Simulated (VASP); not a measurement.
# YbRu (Fm-3m) in VASP: single point with PBE

Aim: the single point of YbRu with PBE.

Everything below comes from runs of VASP 6.6.1. Logs are shortened: lines on timing, memory, paths and dates and some standing lists are left out, and cuts for length are marked.

## (1) The cell of the first run

It takes space group Fm-3m (No. 225, cubic). The conventional cell has a = 5.051 Å, b = 5.051 Å, c = 5.051 Å, α = 90.00°, β = 90.00°, γ = 90.00°. Within 3.3 Å of Yb (site symmetry m-3m) lie 6 Ru at 2.53 Å. Within 3.3 Å of Ru (site symmetry m-3m) lie 6 Yb at 2.53 Å.

## (2) Single point, PBE

Contents of INCAR:

```
PREC = Accurate ; ENCUT = 600
EDIFF = 1E-6 ; ISMEAR = 0
SIGMA = 0.05 ; LREAL = F
LASPH = T ; NELM = 200
ALGO = Normal ; ISIF = 2
LWAVE = F ; LCHARG = F
GGA = PE ; NBANDS = 26
GGA_COMPAT = F ; LMAXMIX = 6
```

Contents of KPOINTS:

```
Automatic mesh
0
Gamma
  7 7 7
```

Contents of POSCAR:

```
YbRu
1.0
    0.0000000000      2.5253198653      2.5253198653
    2.5253198653      0.0000000000      2.5253198653
    2.5253198653      2.5253198653      0.0000000000
Yb Ru
1 1
Direct
    0.0000000000      0.0000000000      0.0000000000
    0.5000000000      0.5000000000      0.5000000000
```

Potentials or basis: VASP PAW PBE potentials, release 64 (Yb, Ru_pv).

Command:

```sh
$ cat potpaw_PBE.64/Yb/POTCAR potpaw_PBE.64/Ru_pv/POTCAR > POTCAR
$ mpirun -np 1 vasp_std > vasp.out
```

OUTCAR:

```text
PREC = Accurate
   ENCUT = 600
   EDIFF = 1E-6
   ISMEAR = 0
   LREAL = F
   LASPH = T
   NELM = 200
   ISIF = 2
   GGA = PE

 ion  position               nearest neighbor table
   1  0.000  0.000  0.000-   2 2.53   2 2.53   2 2.53   2 2.53   2 2.53   2 2.53
   2  0.500  0.500  0.500-   1 2.53   1 2.53   1 2.53   1 2.53   1 2.53   1 2.53

  LATTYP: Found a face centered cubic cell.
 ALAT       =     5.0506397306

  Lattice vectors:

 A1 = (   0.0000000000,   2.5253198653,   2.5253198653)
 A2 = (   2.5253198653,   0.0000000000,   2.5253198653)
 A3 = (   2.5253198653,   2.5253198653,   0.0000000000)

Analysis of symmetry for initial positions (statically):
=====================================================================
 Subroutine PRICEL returns:
 Original cell was already a primitive cell.

 Routine SETGRP: Setting up the symmetry group for a
 face centered cubic supercell.

 Subroutine GETGRP returns: Found 48 space group operations
 (whereof 48 operations were pure point group operations)
 out of a pool of 48 trial point group operations.

The static configuration has the point symmetry O_h .

Analysis of symmetry for dynamics (positions and initial velocities):
=====================================================================
 Subroutine PRICEL returns:
 Original cell was already a primitive cell.

 Routine SETGRP: Setting up the symmetry group for a
 face centered cubic supercell.

 Subroutine GETGRP returns: Found 48 space group operations
 (whereof 48 operations were pure point group operations)
 out of a pool of 48 trial point group operations.

The dynamic configuration has the point symmetry O_h .

 Subroutine INISYM returns: Found 48 space group operations
 (whereof 48 operations are pure point group operations),
 and found     1 'primitive' translations

----------------------------------------------------------------------------------------

                                     Primitive cell

  volume of cell :      32.2091

  direct lattice vectors                    reciprocal lattice vectors
     0.000000000  2.525319865  2.525319865    -0.197994720  0.197994720  0.197994720
     2.525319865  0.000000000  2.525319865     0.197994720 -0.197994720  0.197994720
     2.525319865  2.525319865  0.000000000     0.197994720  0.197994720 -0.197994720

  length of vectors
     3.571341603  3.571341603  3.571341603     0.342936915  0.342936915  0.342936915

  position of ions in fractional coordinates (direct lattice)
     0.000000000  0.000000000  0.000000000
     0.500000000  0.500000000  0.500000000

  ion indices of the primitive-cell ions
   primitive index   ion index
                 1           1
                 2           2

----------------------------------------------------------------------------------------

 KPOINTS: Automatic mesh

Automatic generation of k-mesh.
 Grid dimensions read from file:
 generate k-points for:    7    7    7

 Generating k-lattice:

  Cartesian coordinates                     Fractional coordinates (reciprocal lattice)
    -0.028284960  0.028284960  0.028284960     0.142857143  0.000000000  0.000000000
     0.028284960 -0.028284960  0.028284960     0.000000000  0.142857143  0.000000000
     0.028284960  0.028284960 -0.028284960     0.000000000  0.000000000  0.142857143

  Length of vectors
     0.048990988  0.048990988  0.048990988

  Shift w.r.t. Gamma in fractional coordinates (k-lattice)
     0.000000000  0.000000000  0.000000000

 Subroutine IBZKPT returns following result:
 ===========================================

 Found     20 irreducible k-points:

 Following reciprocal coordinates:
            Coordinates               Weight
  0.000000  0.000000  0.000000      1.000000
  0.142857  0.000000  0.000000      8.000000
  0.285714  0.000000  0.000000      8.000000
  0.428571  0.000000  0.000000      8.000000
  0.142857  0.142857  0.000000      6.000000
  0.285714  0.142857  0.000000     24.000000
[... 12 lines left out ...]
 -0.428571  0.428571  0.142857     24.000000
 -0.285714  0.428571  0.142857     24.000000
   k-points           NKPTS =     20   k-points in BZ     NKDIM =     20   number of bands    NBANDS=     26
   number of dos      NEDOS =    301   number of ions     NIONS =      2
   total plane-waves  NPLWV =  27000
   dimension x,y,z NGX =    30 NGY =   30 NGZ =   30
   dimension x,y,z NGXF=    60 NGYF=   60 NGZF=   60
   ions per type =               1   1
   NGX,Y,Z   is equivalent  to a cutoff of  13.96, 13.96, 13.96 a.u.
   NGXF,Y,Z  is equivalent  to a cutoff of  27.93, 27.93, 27.93 a.u.
 SYSTEM =  unknown system
   PREC   = accura    normal or accurate (medium, high low for compatibility)
   ISTART =      0    job   : 0-new  1-cont  2-samecut
   ICHARG =      2    charge: 1-file 2-atom 10-const
   ISPIN  =      1    spin polarized calculation?
   LNONCOLLINEAR =      F non collinear calculations
   LSORBIT =      F    spin-orbit coupling
   LASPH  =      T    aspherical Exc in radial PAW
   ENCUT  =  600.0 eV  44.10 Ry    6.64 a.u.   7.13  7.13  7.13*2*pi/ulx,y,z
   NELM   =    200;   NELMIN=  2; NELMDL= -5     # of ELM steps
   EDIFF  = 0.1E-05   stopping-criterion for ELM
   LREAL  =      F    real-space projection
   EDIFFG = 0.1E-04   stopping-criterion for IOM
   NSW    =      0    number of steps for IOM
   IBRION =     -1    ionic relax: 0-MD 1-quasi-New 2-CG
   NFREE  =      0    steps in history (QN), initial steepest desc. (CG)
   ISIF   =      2    stress and relaxation
   ISYM   =      2    0-nonsym 1-usesym 2-fastsym
   POTIM  = 0.5000    time-step for ionic-motion
   TEBEG  =    0.0;   TEEND  =   0.0 temperature during run
   PSTRESS=    0.0 pullay stress
   NELECT =      38.0000    total number of electrons
   NUPDOWN=      -1.0000    fix difference up-down
   EMIN   =  10.00;   EMAX   =-10.00  energy-range for DOS
   EFERMI =   0.00;   METHOD = LEGACY
   ISMEAR =     0;   SIGMA  =   0.05  broadening in eV -4-tet -1-fermi 0-gaus
   EFERMI_NEDOS =   21; number of points for ismear=-14 and -15
   IALGO  =     38    algorithm
   IMIX   =      4    mixing-type and parameters
     AMIX     =   0.40;   BMIX     =  1.00
     AMIX_MAG =   1.60;   BMIX_MAG =  1.00
  volume/ion in A,a.u.               =      16.10       108.68
  Fermi-wavevector in a.u.,A,eV,Ry     =   1.729855  3.268951 40.714039  2.992397
  Thomas-Fermi vector in A             =   2.804521
   LORBIT       =      0    0 simple, 1 ext, 2 COOP (PROOUT), +10 PAW based schemes
   GGA     = PE    functional components
   LHFCALC =     F    Hartree Fock is set to
   AEXX    =    0.0000 exact exchange contribution
   IVDW    =     0    specifies the selected vdW correction
   LEPSILON=     F    determine dielectric tensor
   LRPA    =     F    only Hartree local field effects (RPA)
 non-spin polarized calculation
 Gauss-broadening in eV      SIGMA  =   0.05
  energy-cutoff  :      600.00
  volume of cell :       32.21
 maximum number of plane-waves:      1086
 NGX is ok and might be reduce to    30

 number of electron      38.0000002 magnetization

 Free energy of the ion-electron system (eV)
  ---------------------------------------------------
  ext. energy  EPLUGINS =         0.00000000
  ---------------------------------------------------
  free energy    TOTEN  =       -10.31253564 eV

  energy without entropy =      -10.30190116  energy(sigma->0) =      -10.30721840

 E-fermi :   6.9959     XC(G=0): -13.2500

 val. band max:        6.9847499471   @ k =   0.4286   0.1429   0.0000
 cond. band min:       7.0179264415   @ k =  -0.4286   0.2857   0.1429
 fundamental gap:      0.0331764944
 Fermi energy:         6.9958733782

 k-point     1 :       0.0000    0.0000    0.0000
  band No.  band energies     occupation
      1     -44.0734      2.00000
      2     -34.6546      2.00000
      3     -34.6546      2.00000
      4     -34.6546      2.00000
      5     -16.1436      2.00000
      6     -16.1436      2.00000
[... 18 lines left out ...]
     25      18.3325      0.00000
     26      18.3325      0.00000

 k-point     2 :       0.1429    0.0000    0.0000
  band No.  band energies     occupation
      1     -44.0738      2.00000
      2     -34.6549      2.00000
      3     -34.6549      2.00000
      4     -34.6527      2.00000
      5     -16.2660      2.00000
      6     -16.1879      2.00000
[... 18 lines left out ...]
     25      16.6623      0.00000
     26      17.0323      0.00000

 k-point     3 :       0.2857    0.0000    0.0000
  band No.  band energies     occupation
      1     -44.0746      2.00000
      2     -34.6557      2.00000
      3     -34.6557      2.00000
      4     -34.6489      2.00000
      5     -16.5283      2.00000
      6     -16.2860      2.00000
[... 18 lines left out ...]
     25      14.9937      0.00000
     26      18.4605      0.00000

 k-point     4 :       0.4286    0.0000    0.0000
  band No.  band energies     occupation
      1     -44.0753      2.00000
      2     -34.6563      2.00000
      3     -34.6563      2.00000
      4     -34.6457      2.00000
      5     -16.7276      2.00000
      6     -16.3630      2.00000
[... 18 lines left out ...]
     25      14.0343      0.00000
     26      15.6415      0.00000
[... 380 lines left out ...]
      1     -44.0610      2.00000
      2     -34.6891      2.00000
      3     -34.6811      2.00000
      4     -34.6515      2.00000
      5     -16.6040      2.00000
      6     -16.3912      2.00000
[... 18 lines left out ...]
     25      14.8522      0.00000
     26      17.1455      0.00000

 k-point    19 :      -0.4286    0.4286    0.1429
  band No.  band energies     occupation
      1     -44.0504      2.00000
      2     -34.7125      2.00000
      3     -34.6929      2.00000
      4     -34.6633      2.00000
      5     -16.5203      2.00000
      6     -16.3791      2.00000
[... 18 lines left out ...]
     25      15.2811      0.00000
     26      16.9778      0.00000

 k-point    20 :      -0.2857    0.4286    0.1429
  band No.  band energies     occupation
      1     -44.0526      2.00000
      2     -34.7114      2.00000
      3     -34.6952      2.00000
      4     -34.6525      2.00000
      5     -16.4975      2.00000
      6     -16.4334      2.00000
[... 18 lines left out ...]
     25      15.4183      0.00000
     26      16.4878      0.00000

------------------------ aborting loop because EDIFF is reached ----------------------------------------

  FORCE on cell =-STRESS in cart. coord.  units (eV):
  Direction    XX          YY          ZZ          XY          YZ          ZX
  --------------------------------------------------------------------------------------
  -------------------------------------------------------------------------------------
  Total        8.2178118      8.2178118      8.2178118      0.0000000     -0.0000000      0.0000000
  in kB      408.7780757    408.7780757    408.7780757      0.0000000     -0.0000000      0.0000000
  external PRESSURE =     408.7780757 kB  Pullay stress =       0.0000000 kB

 VOLUME and BASIS-vectors are now :
 -----------------------------------------------------------------------------
  energy-cutoff  :      600.00
  volume of cell :       32.21
      direct lattice vectors                 reciprocal lattice vectors
     0.000000000  2.525319865  2.525319865    -0.197994720  0.197994720  0.197994720
     2.525319865  0.000000000  2.525319865     0.197994720 -0.197994720  0.197994720
     2.525319865  2.525319865  0.000000000     0.197994720  0.197994720 -0.197994720

 POSITION                                       TOTAL-FORCE (eV/Angst)
 -----------------------------------------------------------------------------------
      0.00000      0.00000      0.00000         0.000000      0.000000      0.000000
      2.52532      2.52532      2.52532         0.000000     -0.000000     -0.000000
 -----------------------------------------------------------------------------------
    total drift:                               -0.000000      0.000000      0.000000

  FREE ENERGIE OF THE ION-ELECTRON SYSTEM (eV)
  ---------------------------------------------------
  free  energy   TOTEN  =       -10.3125356395 eV

  energy  without entropy=      -10.3019011650  energy(sigma->0) =      -10.30721840
```

Run time: 1.7 min. Hardware: 1 thread of Intel Xeon 8481C, shared host; peak memory 0.19 GiB.

Results:

- Free energy: -10.3125 eV
- Pressure: 40.9 GPa
- Band gap on the k mesh: zero (bands 19 and 20 overlap by 1.07 eV)

Levels at points of the mesh, in eV from the Fermi level:
| k point | band 15 | band 16 | band 17 | band 18 | band 19 | band 20 | band 21 | band 22 | band 23 | band 24 |
| --- | --- | --- | --- | --- | --- | --- | --- | --- | --- | --- |
| (0.00, 0.00, 0.00) | -0.82 | -0.82 | -0.81 | -0.66 | -0.66 | -0.66 | 7.75 | 7.75 | 7.75 | 8.74 |

Caveat: the cell stands under pressure; spin-orbit coupling is left out, which moves the levels of the heavy elements. Spin polarisation is off, so any magnetic state and its effect on volume and gap are missing.

The gap in the log of VASP goes by the Fermi energy; the results here count the filled bands.